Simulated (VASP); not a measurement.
# InP (R3m) in VASP: a series of runs

The runs below take InP through single point, with LDA.

Everything below comes from runs of VASP 6.6.1. Logs are shortened: lines on timing, memory, paths and dates and some standing lists are left out, and cuts for length are marked.

### 1 The cell of the first run

Symmetry: R3m, No. 160, trigonal system. Conventional cell: a = 4.110 Å, b = 4.110 Å, c = 10.144 Å, α = 90.00°, β = 90.00°, γ = 120.00°. In (site symmetry 3m) has 4 P at 2.52 to 2.53 Å within 3.3 Å. P (site symmetry 3m) has 4 In at 2.52 to 2.53 Å within 3.3 Å.

### 2 Single point, LDA (equal xy, yz and zx engineering shears of +0.5 %)

INCAR reads:

```
ALGO = Normal ; EDIFF = 1E-6
ENCUT = 500 ; GGA = CA
GGA_COMPAT = False ; ISIF = 2
ISMEAR = 0 ; LASPH = True
LCHARG = False ; LREAL = False
LWAVE = False ; NBANDS = 16
NELM = 120 ; PREC = Accurate
SIGMA = 0.01
```

KPOINTS reads:

```
k-points
0
Gamma
  8 8 8
```

POSCAR reads:

```
InP
1.0
    0.0145682969      2.9209435368      2.9209435368
    2.9209435368      0.0145682969      2.9209435368
    2.9209435368      2.9209435368      0.0145682969
In P
1 1
Direct
   -0.0004202361     -0.0004202361     -0.0004202361
    0.7504202361      0.7504202361      0.7504202361
```

Potentials or basis: VASP PAW LDA potentials, release 64 (In_d, P).

The run is started by

```console
$ cat potpaw_LDA.64/In_d/POTCAR potpaw_LDA.64/P/POTCAR > POTCAR
$ mpirun -np 1 vasp_std > vasp.out
```

OUTCAR:

```text
EDIFF = 1E-6
   ENCUT = 500
   GGA = CA
   ISIF = 2
   ISMEAR = 0
   LASPH = True
   LREAL = False
   NELM = 120
   PREC = Accurate

 ion  position               nearest neighbor table
   1  1.000  1.000  1.000-   2 2.52   2 2.52   2 2.52   2 2.53
   2  0.750  0.750  0.750-   1 2.52   1 2.52   1 2.52   1 2.53

  LATTYP: Found a trigonal (rhomboedric) cell.
 ALAT       =     4.1308636537
 COS(alpha) =     0.5049812503

  Lattice vectors:

 A1 = (   0.0145682969,   2.9209435368,   2.9209435368)
 A2 = (   2.9209435368,   0.0145682969,   2.9209435368)
 A3 = (   2.9209435368,   2.9209435368,   0.0145682969)

Analysis of symmetry for initial positions (statically):
=====================================================================
 Subroutine PRICEL returns:
 Original cell was already a primitive cell.

 Routine SETGRP: Setting up the symmetry group for a
 trigonal (rhombohedral) supercell.

 Subroutine GETGRP returns: Found  6 space group operations
 (whereof  6 operations were pure point group operations)
 out of a pool of 12 trial point group operations.

The static configuration has the point symmetry C_3v.

Analysis of symmetry for dynamics (positions and initial velocities):
=====================================================================
 Subroutine PRICEL returns:
 Original cell was already a primitive cell.

 Routine SETGRP: Setting up the symmetry group for a
 trigonal (rhombohedral) supercell.

 Subroutine GETGRP returns: Found  6 space group operations
 (whereof  6 operations were pure point group operations)
 out of a pool of 12 trial point group operations.

The dynamic configuration has the point symmetry C_3v.

 Subroutine INISYM returns: Found  6 space group operations
 (whereof  6 operations are pure point group operations),
 and found     1 'primitive' translations

----------------------------------------------------------------------------------------

                                     Primitive cell

  volume of cell :      49.4696

  direct lattice vectors                    reciprocal lattice vectors
     0.014568297  2.920943537  2.920943537    -0.172463546  0.171607648  0.171607648
     2.920943537  0.014568297  2.920943537     0.171607648 -0.172463546  0.171607648
     2.920943537  2.920943537  0.014568297     0.171607648  0.171607648 -0.172463546

  length of vectors
     4.130863654  4.130863654  4.130863654     0.297728139  0.297728139  0.297728139

  position of ions in fractional coordinates (direct lattice)
     0.999579764  0.999579764  0.999579764
     0.750420236  0.750420236  0.750420236

  ion indices of the primitive-cell ions
   primitive index   ion index
                 1           1
                 2           2

----------------------------------------------------------------------------------------

 KPOINTS: k-points

Automatic generation of k-mesh.
 Grid dimensions read from file:
 generate k-points for:    8    8    8

 Generating k-lattice:

  Cartesian coordinates                     Fractional coordinates (reciprocal lattice)
    -0.021557943  0.021450956  0.021450956     0.125000000  0.000000000 -0.000000000
     0.021450956 -0.021557943  0.021450956     0.000000000  0.125000000 -0.000000000
     0.021450956  0.021450956 -0.021557943     0.000000000  0.000000000  0.125000000

  Length of vectors
     0.037216017  0.037216017  0.037216017

  Shift w.r.t. Gamma in fractional coordinates (k-lattice)
     0.000000000  0.000000000  0.000000000

 Subroutine IBZKPT returns following result:
 ===========================================

 Found     65 irreducible k-points:

 Following reciprocal coordinates:
            Coordinates               Weight
  0.000000  0.000000  0.000000      1.000000
  0.125000  0.000000 -0.000000      6.000000
  0.250000  0.000000 -0.000000      6.000000
  0.375000  0.000000  0.000000      6.000000
  0.500000  0.000000 -0.000000      3.000000
  0.125000  0.125000  0.000000      6.000000
[... 16 lines left out ...]
  0.250000  0.125000  0.125000      6.000000
  0.375000  0.125000  0.125000      6.000000
 [... further k-points ...]
   k-points           NKPTS =     65   k-points in BZ     NKDIM =     65   number of bands    NBANDS=     16
   number of dos      NEDOS =    301   number of ions     NIONS =      2
   total plane-waves  NPLWV =  27000
   dimension x,y,z NGX =    30 NGY =   30 NGZ =   30
   dimension x,y,z NGXF=    60 NGYF=   60 NGZF=   60
   ions per type =               1   1
   NGX,Y,Z   is equivalent  to a cutoff of  12.07, 12.07, 12.07 a.u.
   NGXF,Y,Z  is equivalent  to a cutoff of  24.15, 24.15, 24.15 a.u.
 SYSTEM =  unknown system
   PREC   = accura    normal or accurate (medium, high low for compatibility)
   ISTART =      0    job   : 0-new  1-cont  2-samecut
   ICHARG =      2    charge: 1-file 2-atom 10-const
   ISPIN  =      1    spin polarized calculation?
   LNONCOLLINEAR =      F non collinear calculations
   LSORBIT =      F    spin-orbit coupling
   LASPH  =      T    aspherical Exc in radial PAW
   ENCUT  =  500.0 eV  36.75 Ry    6.06 a.u.   7.53  7.53  7.53*2*pi/ulx,y,z
   NELM   =    120;   NELMIN=  2; NELMDL= -5     # of ELM steps
   EDIFF  = 0.1E-05   stopping-criterion for ELM
   LREAL  =      F    real-space projection
   EDIFFG = 0.1E-04   stopping-criterion for IOM
   NSW    =      0    number of steps for IOM
   IBRION =     -1    ionic relax: 0-MD 1-quasi-New 2-CG
   NFREE  =      0    steps in history (QN), initial steepest desc. (CG)
   ISIF   =      2    stress and relaxation
   ISYM   =      2    0-nonsym 1-usesym 2-fastsym
   POTIM  = 0.5000    time-step for ionic-motion
   TEBEG  =    0.0;   TEEND  =   0.0 temperature during run
   PSTRESS=    0.0 pullay stress
   NELECT =      18.0000    total number of electrons
   NUPDOWN=      -1.0000    fix difference up-down
   EMIN   =  10.00;   EMAX   =-10.00  energy-range for DOS
   EFERMI =   0.00;   METHOD = LEGACY
   ISMEAR =     0;   SIGMA  =   0.01  broadening in eV -4-tet -1-fermi 0-gaus
   EFERMI_NEDOS =   21; number of points for ismear=-14 and -15
   IALGO  =     38    algorithm
   IMIX   =      4    mixing-type and parameters
     AMIX     =   0.40;   BMIX     =  1.00
     AMIX_MAG =   1.60;   BMIX_MAG =  1.00
  volume/ion in A,a.u.               =      24.73       166.92
  Fermi-wavevector in a.u.,A,eV,Ry     =   1.168745  2.208607 18.585066  1.365964
  Thomas-Fermi vector in A             =   2.305227
   LORBIT       =      0    0 simple, 1 ext, 2 COOP (PROOUT), +10 PAW based schemes
   GGA     = CA    functional components
   LHFCALC =     F    Hartree Fock is set to
   AEXX    =    0.0000 exact exchange contribution
   IVDW    =     0    specifies the selected vdW correction
   LEPSILON=     F    determine dielectric tensor
   LRPA    =     F    only Hartree local field effects (RPA)
 non-spin polarized calculation
 Gauss-broadening in eV      SIGMA  =   0.01
  energy-cutoff  :      500.00
  volume of cell :       49.47
 maximum number of plane-waves:      1283
   NGX = 15   NGY = 15   NGZ = 15

 number of electron      18.0000010 magnetization

 Free energy of the ion-electron system (eV)
  ---------------------------------------------------
  ext. energy  EPLUGINS =         0.00000000
  ---------------------------------------------------
  free energy    TOTEN  =        -9.67159241 eV

  energy without entropy =       -9.67159241  energy(sigma->0) =       -9.67159241

 E-fermi :   5.2603     XC(G=0):  -9.6855

 val. band max:        5.2194713718   @ k =   0.0000   0.0000   0.0000
 cond. band min:       5.8053094394   @ k =   0.0000   0.0000   0.0000
 fundamental gap:      0.5858380676
 Fermi energy:         5.2602994941

 k-point     1 :       0.0000    0.0000    0.0000
  band No.  band energies     occupation
      1      -9.0228      2.00000
      2      -9.0228      2.00000
      3      -9.0225      2.00000
      4      -8.8589      2.00000
      5      -8.8589      2.00000
      6      -6.4634      2.00000
[... 8 lines left out ...]
     15      14.6811      0.00000
     16      14.6811      0.00000

 k-point     2 :       0.1250    0.0000   -0.0000
  band No.  band energies     occupation
      1      -9.0435      2.00000
      2      -9.0147      2.00000
      3      -9.0144      2.00000
      4      -8.8590      2.00000
      5      -8.8588      2.00000
      6      -6.2776      2.00000
[... 8 lines left out ...]
     15      13.9932      0.00000
     16      14.3714      0.00000

 k-point     3 :       0.2500    0.0000   -0.0000
  band No.  band energies     occupation
      1      -9.0905      2.00000
      2      -8.9975      2.00000
      3      -8.9973      2.00000
      4      -8.8566      2.00000
      5      -8.8558      2.00000
      6      -5.7572      2.00000
[... 8 lines left out ...]
     15      13.7751      0.00000
     16      14.1234      0.00000

 k-point     4 :       0.3750    0.0000    0.0000
  band No.  band energies     occupation
      1      -9.1342      2.00000
      2      -8.9846      2.00000
      3      -8.9844      2.00000
      4      -8.8496      2.00000
      5      -8.8481      2.00000
      6      -5.0527      2.00000
[... 8 lines left out ...]
     15      14.6377      0.00000
     16      14.7445      0.00000
[... 324 lines left out ...]
 k-point    22 :       0.1250    0.1250    0.1250
  band No.  band energies     occupation
      1      -9.0423      2.00000
      2      -9.0150      2.00000
      3      -9.0150      2.00000
      4      -8.8588      2.00000
      5      -8.8588      2.00000
      6      -6.2808      2.00000
[... 8 lines left out ...]
     15      14.0013      0.00000
     16      14.3609      0.00000

 k-point    23 :       0.2500    0.1250    0.1250
  band No.  band energies     occupation
      1      -9.0727      2.00000
      2      -9.0058      2.00000
      3      -8.9986      2.00000
      4      -8.8634      2.00000
      5      -8.8539      2.00000
      6      -5.9851      2.00000
[... 8 lines left out ...]
     15      14.0401      0.00000
     16      15.3750      0.00000

 k-point    24 :       0.3750    0.1250    0.1250
  band No.  band energies     occupation
      1      -9.1150      2.00000
      2      -8.9872      2.00000
      3      -8.9842      2.00000
      4      -8.8616      2.00000
      5      -8.8502      2.00000
      6      -5.3927      2.00000
[... 8 lines left out ...]
     15      14.7209      0.00000
     16      15.4434      0.00000

 [... further k-points ...]

------------------------ aborting loop because EDIFF is reached ----------------------------------------

  FORCE on cell =-STRESS in cart. coord.  units (eV):
  Direction    XX          YY          ZZ          XY          YZ          ZX
  --------------------------------------------------------------------------------------
  -------------------------------------------------------------------------------------
  Total       -0.0015605     -0.0015605     -0.0015605     -0.0716777     -0.0716777     -0.0716777
  in kB       -0.0505412     -0.0505412     -0.0505412     -2.3214335     -2.3214335     -2.3214335
  external PRESSURE =      -0.0505412 kB  Pullay stress =       0.0000000 kB

 VOLUME and BASIS-vectors are now :
 -----------------------------------------------------------------------------
  energy-cutoff  :      500.00
  volume of cell :       49.47
      direct lattice vectors                 reciprocal lattice vectors
     0.014568297  2.920943537  2.920943537    -0.172463546  0.171607648  0.171607648
     2.920943537  0.014568297  2.920943537     0.171607648 -0.172463546  0.171607648
     2.920943537  2.920943537  0.014568297     0.171607648  0.171607648 -0.172463546

 POSITION                                       TOTAL-FORCE (eV/Angst)
 -----------------------------------------------------------------------------------
      5.85399      5.85399      5.85399        -0.000703     -0.000703     -0.000703
      4.39480      4.39480      4.39480         0.000703      0.000703      0.000703
 -----------------------------------------------------------------------------------
    total drift:                                0.000088      0.000088      0.000088

  FREE ENERGIE OF THE ION-ELECTRON SYSTEM (eV)
  ---------------------------------------------------
  free  energy   TOTEN  =        -9.6715924115 eV

  energy  without entropy=       -9.6715924115  energy(sigma->0) =       -9.67159241
```

Wall time 48 s (1 thread of Intel Xeon Platinum 8259CL at 2.50GHz (Skylake/Cascade Lake), shared host); peak memory 0.18 GiB.

Results:

```yaml
Free_energy: -9.6716 eV
Pressure: 0.0 GPa
Band_gap_on_the_k_mesh: 0.59 eV
```

Stress tensor (GPa, compression positive):
```
-0.01 -0.23 -0.23
-0.23 -0.01 -0.23
-0.23 -0.23 -0.01
```

Caveat: the cell differs from its parent crystal (equal xy, yz and zx engineering shears of +0.5 %); semilocal functionals underestimate gaps, and a narrow one can read as zero; spin-orbit coupling is left out, which moves the levels of the heavy elements.

### 3 Single point, LDA (atom 1 moved by [0.01, 0.01, 0.01] A)

INCAR reads:

```
SYSTEM = InP
  ALGO = Normal
  EDIFF = 1E-6
  ENCUT = 500
  GGA = CA
  GGA_COMPAT = .False.
  ISIF = 2
  ISMEAR = 0
  LASPH = .True.
  LCHARG = .False.
  LREAL = .False.
  LWAVE = .False.
  NBANDS = 16
  NELM = 120
  PREC = Accurate
  SIGMA = 0.01
```

KPOINTS reads:

```
k-points
0
Gamma
  8 8 8
  0 0 0
```

POSCAR reads:

```
InP
1.0
    0.0000000000      2.9136593883      2.9136593883
    2.9136593883      0.0000000000      2.9136593883
    2.9136593883      2.9136593883      0.0000000000
In P
1 1
Direct
    0.0017160551      0.0017160551      0.0017160551
    0.7500000000      0.7500000000      0.7500000000
```

Potentials or basis: VASP PAW LDA potentials, release 64 (In_d, P).

The run is started by

```console
$ cat potpaw_LDA.64/In_d/POTCAR potpaw_LDA.64/P/POTCAR > POTCAR
$ mpirun -np 1 vasp_std > vasp.out
```

Wall time 43 s (1 thread of Intel Xeon Platinum 8259CL at 2.50GHz (Skylake/Cascade Lake), shared host); peak memory 0.18 GiB.

The run converged. Its results:

| Quantity | Value |
| --- | --- |
| Free energy | -9.6709 eV |
| Pressure | 0.0 GPa |
| Largest force | 0.139 eV/Å |
| Band gap on the k mesh | 0.57 eV |

Forces in eV/Å, atoms in the order of the input:
```
In  -0.080 -0.080 -0.080
P    0.080  0.080  0.080
```

Stress tensor (GPa, compression positive):
```
 0.00 -0.26 -0.26
-0.26  0.00 -0.26
-0.26 -0.26  0.00
```

Levels at points of the mesh, in eV from the valence-band top:
```
           k point  band 6  band 7  band 8  band 9  band 10  band 11  band 12  band 13
(0.00, 0.00, 0.00)  -11.70   -0.06   -0.06    0.00     0.57     3.90     3.94     3.94
(0.50, 0.00, 0.00)   -9.89   -5.98   -1.09   -1.02     1.34     4.62     4.73     6.89
(0.50, 0.50, 0.50)   -9.91   -5.91   -1.05   -1.05     1.30     4.65     4.65     6.87
(0.50, 0.50, 0.00)   -9.20   -5.97   -2.46   -2.45     1.53     2.09     9.06     9.49
```

Caveat: the cell differs from its parent crystal (atom 1 moved by [0.01, 0.01, 0.01] A); semilocal functionals underestimate gaps, and a narrow one can read as zero; spin-orbit coupling is left out, which moves the levels of the heavy elements.
